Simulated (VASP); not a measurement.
# TaN: elastic constants with PBEsol

Crystal: TaN.

```
Ta N
1.0
     2.93800    0.00000    0.00000
    -1.46900    2.54438    0.00000
     0.00000    0.00000    2.88300
Ta N
1 1
Direct
  0.00000 0.00000 0.50000
  0.66667 0.33333 0.00000
```

- Program: VASP 6.6.1
- Task: elastic constants
- Functional: PBEsol
- Potentials or basis: VASP PAW PBE potentials, release 64 (Ta_pv, N)
- Cutoff: 600 eV
- k mesh: 10 × 10 × 8
- Occupations: fermi-dirac, width 0.05 eV
- Spin: no spin polarisation
- Dipole correction: no
- Ions in elastic constants: relaxed
- Further INCAR settings: ALGO = Normal; EDIFF = 1e-08; IBRION = 6; POTIM = 0.015; NSW = 1; ISIF = 3

| Quantity | Value |
| --- | --- |
| Voigt bulk modulus | 347 GPa |
| Highest phonon frequency at Γ, LO-TO splitting left out | 538 cm⁻¹ |

Phonon frequencies in cm⁻¹ (negative: imaginary):
| q point | frequencies |
| --- | --- |
| (0.000, 0.000, 0.000) | 0 0 0 523 523 538 |

Elastic tensor in Voigt notation (GPa, in the Cartesian axes of the cell as first typed):
```
645 207 147   0   0   0
207 645 147   0   0   0
147 147 830   0   0   0
  0   0   0 245   0   0
  0   0   0   0 245   0
  0   0   0   0   0 219
```

Clamped-ion elastic tensor (GPa):
```
647 205 147   0   0   0
205 647 147   0   0   0
147 147 830   0   0   0
  0   0   0 245   0   0
  0   0   0   0 245   0
  0   0   0   0   0 221
```

Run time: 3.2 min on 1 thread of Intel(R) Xeon(R) 6975P-C (Granite Rapids), on a shared host, peak memory 0.3 GiB.

Note on the elastic constants: the cell is under a tension of 4.2 GPa (a pressure of −4.2 GPa), the mean of the first three numbers on the first "in kB" line of OUTCAR. By convention, VASP's IBRION = 6 tables give the curvature of the energy in logarithmic strain, while the moduli and stability follow from the slopes of stress against strain. In a stressed cell the two differ by the pressure in the nine constants of the upper-left block (C11, C12, …, C33). So 4.2 GPa was taken from those nine, and the others, such as C44, are unchanged. That makes C11 645 GPa in place of 649, and the Voigt bulk modulus 347 GPa in place of 351.

Caveat: the cell is under stress, which shifts elastic constants; the PAW data sets were made with another functional, which shifts forces and pressure a little.
